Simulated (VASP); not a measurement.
# Ti3Sn (P1) in VASP: further runs

Runs on Ti3Sn. Level: LDA. Tasks: single point.

Everything below comes from runs of VASP 6.6.1. Logs are shortened: lines on timing, memory, paths and dates and some standing lists are left out, and cuts for length are marked.

## Step 1: The cell of the first run

The typed cell holds 4 atoms: a = 4.157 Å, b = 4.157 Å, c = 4.157 Å, α = 90.00°, β = 90.00°, γ = 90.00°.

## Step 2: Single point, LDA

INCAR reads:

```
PREC = Accurate ; ENCUT = 520
EDIFF = 1E-6 ; ISMEAR = -1
SIGMA = 0.05 ; LREAL = False
LASPH = True ; NELM = 60
ALGO = Normal ; ISIF = 2
LWAVE = False ; LCHARG = False
GGA = CA ; NBANDS = 33
```

KPOINTS reads:

```
regular mesh
0
Gamma
  4 4 4
```

POSCAR reads:

```
Ti3Sn
1.0
    4.1569290000      0.0000000000      0.0000000000
    0.0000000000      4.1569290000      0.0000000000
    0.0000000000      0.0000000000      4.1569290000
Ti Sn
3 1
Direct
    0.4946950120      0.5063341372      0.0093519552
    0.4934529571     -0.0215083895      0.5148478496
    0.0089995796      0.4994214611      0.5160098817
   -0.0057977855      0.0049662056      0.0165755372
```

Potentials or basis: VASP PAW LDA potentials, release 64 (Ti_sv, Sn_d).

Command:

```console
$ cat potpaw_LDA.64/Ti_sv/POTCAR potpaw_LDA.64/Sn_d/POTCAR > POTCAR
$ mpirun -np 1 vasp_std > vasp.out
```

OUTCAR:

```text
PREC = Accurate
   ENCUT = 520
   EDIFF = 1E-6
   ISMEAR = -1
   LREAL = False
   LASPH = True
   NELM = 60
   ISIF = 2
   GGA = CA

 ion  position               nearest neighbor table
   1  0.495  0.506  0.009-   2 2.84   2 2.88   3 2.88   3 2.92   4 2.93   4 2.94   4 2.94   4 2.95

   2  0.493  0.978  0.515-   3 2.83   1 2.84   1 2.88   4 2.93   4 2.94   4 2.94   4 2.95
   3  0.009  0.499  0.516-   2 2.83   1 2.88   1 2.92   4 2.92   4 2.93   4 2.95   4 2.96
   4  0.994  0.005  0.017-   3 2.92   3 2.93   1 2.93   2 2.93   1 2.94   2 2.94   1 2.94   2 2.94
                             1 2.95   2 2.95   3 2.95   3 2.96

  LATTYP: Found a simple cubic cell.
 ALAT       =     4.1569290000

  Lattice vectors:

 A1 = (   4.1569290000,   0.0000000000,   0.0000000000)
 A2 = (   0.0000000000,   4.1569290000,   0.0000000000)
 A3 = (   0.0000000000,   0.0000000000,   4.1569290000)

Analysis of symmetry for initial positions (statically):
=====================================================================
 Subroutine PRICEL returns:
 Original cell was already a primitive cell.

 Routine SETGRP: Setting up the symmetry group for a
 simple cubic supercell.

 Subroutine GETGRP returns: Found  1 space group operations
 (whereof  1 operations were pure point group operations)
 out of a pool of 48 trial point group operations.

The static configuration has the point symmetry C_1 .

Analysis of symmetry for dynamics (positions and initial velocities):
=====================================================================
 Subroutine PRICEL returns:
 Original cell was already a primitive cell.

 Routine SETGRP: Setting up the symmetry group for a
 simple cubic supercell.

 Subroutine GETGRP returns: Found  1 space group operations
 (whereof  1 operations were pure point group operations)
 out of a pool of 48 trial point group operations.

The dynamic configuration has the point symmetry C_1 .

 Subroutine INISYM returns: Found  1 space group operations
 (whereof  1 operations are pure point group operations),
 and found     1 'primitive' translations

----------------------------------------------------------------------------------------

                                     Primitive cell

  volume of cell :      71.8320

  direct lattice vectors                    reciprocal lattice vectors
     4.156929000  0.000000000  0.000000000     0.240562203  0.000000000  0.000000000
     0.000000000  4.156929000  0.000000000     0.000000000  0.240562203  0.000000000
     0.000000000  0.000000000  4.156929000     0.000000000  0.000000000  0.240562203

  length of vectors
     4.156929000  4.156929000  4.156929000     0.240562203  0.240562203  0.240562203

  position of ions in fractional coordinates (direct lattice)
     0.494695012  0.506334137  0.009351955
     0.493452957  0.978491611  0.514847850
     0.008999580  0.499421461  0.516009882
     0.994202214  0.004966206  0.016575537

  ion indices of the primitive-cell ions
   primitive index   ion index
                 1           1
                 2           2
                 3           3
                 4           4

----------------------------------------------------------------------------------------

 KPOINTS: regular mesh

Automatic generation of k-mesh.
 Grid dimensions read from file:
 generate k-points for:    4    4    4

 Generating k-lattice:

  Cartesian coordinates                     Fractional coordinates (reciprocal lattice)
     0.060140551  0.000000000  0.000000000     0.250000000  0.000000000  0.000000000
     0.000000000  0.060140551  0.000000000     0.000000000  0.250000000  0.000000000
     0.000000000  0.000000000  0.060140551     0.000000000  0.000000000  0.250000000

  Length of vectors
     0.060140551  0.060140551  0.060140551

  Shift w.r.t. Gamma in fractional coordinates (k-lattice)
     0.000000000  0.000000000  0.000000000

 Subroutine IBZKPT returns following result:
 ===========================================

 Found     36 irreducible k-points:

 Following reciprocal coordinates:
            Coordinates               Weight
  0.000000  0.000000  0.000000      1.000000
  0.250000  0.000000  0.000000      2.000000
  0.000000  0.250000  0.000000      2.000000
  0.000000  0.000000  0.250000      2.000000
  0.500000  0.000000  0.000000      1.000000
  0.000000  0.500000  0.000000      1.000000
[... 16 lines left out ...]
  0.250000  0.250000  0.250000      2.000000
 -0.250000  0.250000  0.250000      2.000000
 [... further k-points ...]
   k-points           NKPTS =     36   k-points in BZ     NKDIM =     36   number of bands    NBANDS=     33
   number of dos      NEDOS =    301   number of ions     NIONS =      4
   total plane-waves  NPLWV =  32768
   dimension x,y,z NGX =    32 NGY =   32 NGZ =   32
   dimension x,y,z NGXF=    64 NGYF=   64 NGZF=   64
   ions per type =               3   1
   NGX,Y,Z   is equivalent  to a cutoff of  12.80, 12.80, 12.80 a.u.
   NGXF,Y,Z  is equivalent  to a cutoff of  25.60, 25.60, 25.60 a.u.
 SYSTEM =  unknown system
   PREC   = accura    normal or accurate (medium, high low for compatibility)
   ISTART =      0    job   : 0-new  1-cont  2-samecut
   ICHARG =      2    charge: 1-file 2-atom 10-const
   ISPIN  =      1    spin polarized calculation?
   LNONCOLLINEAR =      F non collinear calculations
   LSORBIT =      F    spin-orbit coupling
   LASPH  =      T    aspherical Exc in radial PAW
   ENCUT  =  520.0 eV  38.22 Ry    6.18 a.u.   7.73  7.73  7.73*2*pi/ulx,y,z
   NELM   =     60;   NELMIN=  2; NELMDL= -5     # of ELM steps
   EDIFF  = 0.1E-05   stopping-criterion for ELM
   LREAL  =      F    real-space projection
   EDIFFG = 0.1E-04   stopping-criterion for IOM
   NSW    =      0    number of steps for IOM
   IBRION =     -1    ionic relax: 0-MD 1-quasi-New 2-CG
   NFREE  =      0    steps in history (QN), initial steepest desc. (CG)
   ISIF   =      2    stress and relaxation
   ISYM   =      2    0-nonsym 1-usesym 2-fastsym
   POTIM  = 0.5000    time-step for ionic-motion
   TEBEG  =    0.0;   TEEND  =   0.0 temperature during run
   PSTRESS=    0.0 pullay stress
   NELECT =      50.0000    total number of electrons
   NUPDOWN=      -1.0000    fix difference up-down
   EMIN   =  10.00;   EMAX   =-10.00  energy-range for DOS
   EFERMI =   0.00;   METHOD = LEGACY
   ISMEAR =    -1;   SIGMA  =   0.05  broadening in eV -4-tet -1-fermi 0-gaus
   EFERMI_NEDOS =   21; number of points for ismear=-14 and -15
   IALGO  =     38    algorithm
   IMIX   =      4    mixing-type and parameters
     AMIX     =   0.40;   BMIX     =  1.00
     AMIX_MAG =   1.60;   BMIX_MAG =  1.00
  volume/ion in A,a.u.               =      17.96       121.19
  Fermi-wavevector in a.u.,A,eV,Ry     =   1.450860  2.741728 28.640199  2.104995
  Thomas-Fermi vector in A             =   2.568424
   LORBIT       =      0    0 simple, 1 ext, 2 COOP (PROOUT), +10 PAW based schemes
   GGA     = CA    functional components
   LHFCALC =     F    Hartree Fock is set to
   AEXX    =    0.0000 exact exchange contribution
   IVDW    =     0    specifies the selected vdW correction
   LEPSILON=     F    determine dielectric tensor
   LRPA    =     F    only Hartree local field effects (RPA)
 non-spin polarized calculation
  energy-cutoff  :      520.00
  volume of cell :       71.83
 maximum number of plane-waves:      1956
 NGX is ok and might be reduce to    32
   NGX = 15   NGY = 15   NGZ = 15

 number of electron      50.0000004 magnetization

 Free energy of the ion-electron system (eV)
  ---------------------------------------------------
  ext. energy  EPLUGINS =         0.00000000
  ---------------------------------------------------
  free energy    TOTEN  =       -31.34777874 eV

  energy without entropy =      -31.30626716  energy(sigma->0) =      -31.32702295

 E-fermi :   9.1216     XC(G=0): -11.8918

 val. band max:        9.1208410857   @ k =   0.5000   0.2500   0.5000
 cond. band min:       9.1260562403   @ k =   0.5000   0.5000   0.2500
 fundamental gap:      0.0052151546
 Fermi energy:         9.1215993873

 k-point     1 :       0.0000    0.0000    0.0000
  band No.  band energies     occupation
      1     -46.9810      2.00000
      2     -46.8665      2.00000
      3     -46.8604      2.00000
      4     -23.7957      2.00000
      5     -23.7909      2.00000
      6     -23.7847      2.00000
[... 25 lines left out ...]
     32      11.8623      0.00000
     33      12.2646      0.00000

 k-point     2 :       0.2500    0.0000    0.0000
  band No.  band energies     occupation
      1     -46.9664      2.00000
      2     -46.8803      2.00000
      3     -46.8609      2.00000
      4     -23.7658      2.00000
      5     -23.7596      2.00000
      6     -23.7465      2.00000
[... 25 lines left out ...]
     32      11.6645      0.00000
     33      11.9179      0.00000

 k-point     3 :       0.0000    0.2500    0.0000
  band No.  band energies     occupation
      1     -46.9674      2.00000
      2     -46.8743      2.00000
      3     -46.8659      2.00000
      4     -23.7662      2.00000
      5     -23.7617      2.00000
      6     -23.7476      2.00000
[... 25 lines left out ...]
     32      11.6557      0.00000
     33      11.9136      0.00000

 k-point     4 :       0.0000    0.0000    0.2500
  band No.  band energies     occupation
      1     -46.9661      2.00000
      2     -46.8795      2.00000
      3     -46.8621      2.00000
      4     -23.7675      2.00000
      5     -23.7547      2.00000
      6     -23.7511      2.00000
[... 673 lines left out ...]
     32      10.9186      0.00000
     33      11.0779      0.00000

 k-point    23 :       0.2500    0.2500    0.2500
  band No.  band energies     occupation
      1     -46.9430      2.00000
      2     -46.8851      2.00000
      3     -46.8787      2.00000
      4     -23.8089      2.00000
      5     -23.7488      2.00000
      6     -23.7440      2.00000
[... 25 lines left out ...]
     32      11.2397      0.00000
     33      11.2792      0.00000

 k-point    24 :      -0.2500    0.2500    0.2500
  band No.  band energies     occupation
      1     -46.9431      2.00000
      2     -46.8851      2.00000
      3     -46.8786      2.00000
      4     -23.8152      2.00000
      5     -23.7456      2.00000
      6     -23.7437      2.00000
[... 25 lines left out ...]
     32      11.2165      0.00000
     33      11.2666      0.00000

 [... further k-points ...]

------------------------ aborting loop because EDIFF is reached ----------------------------------------

  FORCE on cell =-STRESS in cart. coord.  units (eV):
  Direction    XX          YY          ZZ          XY          YZ          ZX
  --------------------------------------------------------------------------------------
  -------------------------------------------------------------------------------------
  Total       -3.3165987     -3.2309237     -3.2968919      0.0549896     -0.0227915      0.0139220
  in kB      -73.9751220    -72.0641814    -73.5355711      1.2265173     -0.5083529      0.3105236
  external PRESSURE =     -73.1916249 kB  Pullay stress =       0.0000000 kB

 VOLUME and BASIS-vectors are now :
 -----------------------------------------------------------------------------
  energy-cutoff  :      520.00
  volume of cell :       71.83
      direct lattice vectors                 reciprocal lattice vectors
     4.156929000  0.000000000  0.000000000     0.240562203  0.000000000  0.000000000
     0.000000000  4.156929000  0.000000000     0.000000000  0.240562203  0.000000000
     0.000000000  0.000000000  4.156929000     0.000000000  0.000000000  0.240562203

 POSITION                                       TOTAL-FORCE (eV/Angst)
 -----------------------------------------------------------------------------------
      2.05641      2.10480      0.03888         0.049882     -0.231131      0.104388
      2.05125      4.06752      2.14019         0.108617      0.402868      0.004482
      0.03741      2.07606      2.14502        -0.235600      0.031227     -0.037463
      4.13283      0.02064      0.06890         0.077102     -0.202964     -0.071408
 -----------------------------------------------------------------------------------
    total drift:                               -0.000532      0.000342      0.000171

  FREE ENERGIE OF THE ION-ELECTRON SYSTEM (eV)
  ---------------------------------------------------
  free  energy   TOTEN  =       -31.3477787423 eV

  energy  without entropy=      -31.3062671555  energy(sigma->0) =      -31.32702295
```

It took 1.7 min on 1 thread of Intel Xeon 8259CL, shared host; peak memory 0.2 GiB.

What came out:

* Free energy: -31.3478 eV
* Pressure: -7.3 GPa
* Largest force: 0.417 eV/Å
* Band gap on the k mesh: zero (bands 25 and 26 overlap by 0.80 eV)

Forces in eV/Å, atoms in the order of the input:
```
Ti   0.050 -0.231  0.104
Ti   0.109  0.403  0.004
Ti  -0.236  0.031 -0.037
Sn   0.077 -0.203 -0.071
```

Caveat: the k points lie up to 0.38 Å⁻¹ apart, too coarse for converged energies and pressures of a metal; spin-orbit coupling is left out, which moves the levels of the heavy elements.

## Step 3: Single point, LDA

INCAR reads:

```
SYSTEM = Ti3Sn
  PREC = Accurate
  ENCUT = 520
  EDIFF = 1E-6
  ISMEAR = -1
  SIGMA = 0.05
  LREAL = .FALSE.
  LASPH = .TRUE.
  NELM = 60
  ALGO = Normal
  ISIF = 2
  LWAVE = .FALSE.
  LCHARG = .FALSE.
  NBANDS = 33
```

KPOINTS reads:

```
regular mesh
0
G
  4 4 4
  0 0 0
```

POSCAR reads:

```
Ti3Sn
1.0
    4.1569290000      0.0000000000      0.0000000000
    0.0000000000      4.1569290000      0.0000000000
    0.0000000000      0.0000000000      4.1569290000
Ti Sn
3 1
Direct
    0.4950410340      0.5027709099      0.0118688929
    0.4969189017     -0.0122312665      0.5147255987
    0.0041448544      0.5072970269      0.5122843644
   -0.0047549785     -0.0086230105      0.0179063570
```

Potentials or basis: VASP PAW LDA potentials, release 64 (Ti_sv, Sn_d).

Command:

```console
$ cat potpaw_LDA.64/Ti_sv/POTCAR potpaw_LDA.64/Sn_d/POTCAR > POTCAR
$ mpirun -np 1 vasp_std > vasp.out
```

It took 93 s on 1 thread of Intel Xeon 8259CL, shared host; peak memory 0.2 GiB.

It converged, with:

* Free energy: -31.3567 eV
* Pressure: -7.4 GPa
* Largest force: 0.407 eV/Å
* Band gap on the k mesh: zero (bands 25 and 26 overlap by 0.80 eV)

Forces on the atoms (eV/Å):
```
Ti   0.066 -0.195  0.048
Ti  -0.004  0.197  0.007
Ti  -0.130 -0.371  0.103
Sn   0.067  0.369 -0.158
```

Stress tensor (GPa, compression positive):
```
-7.39  0.02  0.01
 0.02 -7.31 -0.09
 0.01 -0.09 -7.36
```

Levels at points of the mesh, in eV from the Fermi level:
| k point | band 22 | band 23 | band 24 | band 25 | band 26 | band 27 | band 28 | band 29 |
| --- | --- | --- | --- | --- | --- | --- | --- | --- |
| (0.00, 0.00, 0.00) | -1.10 | -1.10 | -1.10 | -0.33 | -0.33 | -0.32 | 1.49 | 1.50 |
| (0.50, 0.00, 0.00) | -1.82 | -0.68 | -0.49 | 0.34 | 0.40 | 0.61 | 0.83 | 1.44 |
| (0.00, 0.50, 0.00) | -1.82 | -0.68 | -0.50 | 0.38 | 0.39 | 0.54 | 0.84 | 1.54 |
| (0.00, 0.00, 0.50) | -1.82 | -0.67 | -0.50 | 0.34 | 0.39 | 0.61 | 0.83 | 1.44 |
| (0.50, 0.50, 0.00) | -1.48 | -0.44 | -0.35 | -0.34 | 0.55 | 0.56 | 1.25 | 1.30 |
| (0.00, 0.50, 0.50) | -1.47 | -0.44 | -0.36 | -0.35 | 0.56 | 0.56 | 1.25 | 1.30 |
| (0.50, 0.00, 0.50) | -1.47 | -0.44 | -0.36 | -0.36 | 0.57 | 0.57 | 1.27 | 1.32 |
| (0.50, 0.50, 0.50) | -1.92 | -1.92 | -1.91 | 0.47 | 0.48 | 0.48 | 0.73 | 1.53 |

Caveat: the k points lie up to 0.38 Å⁻¹ apart, too coarse for converged energies and pressures of a metal; spin-orbit coupling is left out, which moves the levels of the heavy elements.

## Step 4: Single point, LDA

INCAR reads:

```
PREC = Accurate ; ENCUT = 520
EDIFF = 1E-6 ; ISMEAR = -1
SIGMA = 0.05 ; LREAL = F
LASPH = T ; NELM = 100
ALGO = Normal ; ISIF = 2
LWAVE = F ; LCHARG = F
GGA = CA ; NBANDS = 33
```

KPOINTS reads:

```
Automatic mesh
0
Gamma
  4 4 4
```

POSCAR reads:

```
Ti3Sn
1.0
    4.1569290000      0.0000000000      0.0000000000
    0.0000000000      4.1569290000      0.0000000000
    0.0000000000      0.0000000000      4.1569290000
Ti Sn
3 1
Direct
    0.4950808357      0.5026549820      0.0118979263
    0.4969167037     -0.0121132327      0.5147293989
    0.0040669169      0.5070749533      0.5123459942
   -0.0047146607     -0.0084030403      0.0178119003
```

Command:

```console
$ cat potpaw_LDA.64/Ti_sv/POTCAR potpaw_LDA.64/Sn_d/POTCAR > POTCAR
$ mpirun -np 1 vasp_std > vasp.out
```

It took 96 s on 1 thread of Intel Xeon 8259CL, shared host; peak memory 0.2 GiB.

The run converged. Its results:

```
Free energy            : -31.3578 eV
Pressure               : -7.4 GPa
Largest force          : 0.397 eV/Å
Band gap on the k mesh : zero (bands 25 and 26 overlap by 0.80 eV)
```

Forces on the atoms (eV/Å):
```
Ti   0.065 -0.190  0.048
Ti  -0.003  0.194  0.006
Ti  -0.128 -0.362  0.100
Sn   0.066  0.357 -0.154
```

Stress tensor (GPa, compression positive):
```
-7.40  0.02  0.01
 0.02 -7.33 -0.08
 0.01 -0.08 -7.37
```

Levels at points of the mesh, in eV from the Fermi level:
```tsv
k point	band 23	band 24	band 25	band 26	band 27	band 28
(0.00, 0.00, 0.00)	-1.10	-1.10	-0.33	-0.33	-0.32	1.49
(0.50, 0.00, 0.00)	-0.68	-0.49	0.34	0.40	0.61	0.83
(0.00, 0.50, 0.00)	-0.68	-0.50	0.38	0.39	0.54	0.84
(0.00, 0.00, 0.50)	-0.67	-0.50	0.34	0.39	0.61	0.83
(0.50, 0.50, 0.00)	-0.44	-0.35	-0.34	0.55	0.56	1.26
(0.00, 0.50, 0.50)	-0.44	-0.36	-0.35	0.56	0.56	1.25
(0.50, 0.00, 0.50)	-0.44	-0.36	-0.36	0.57	0.57	1.27
(0.50, 0.50, 0.50)	-1.92	-1.91	0.47	0.48	0.48	0.73
```

Caveat: the k points lie up to 0.38 Å⁻¹ apart, too coarse for converged energies and pressures of a metal; spin-orbit coupling is left out, which moves the levels of the heavy elements.

[end of part 1 of 2]
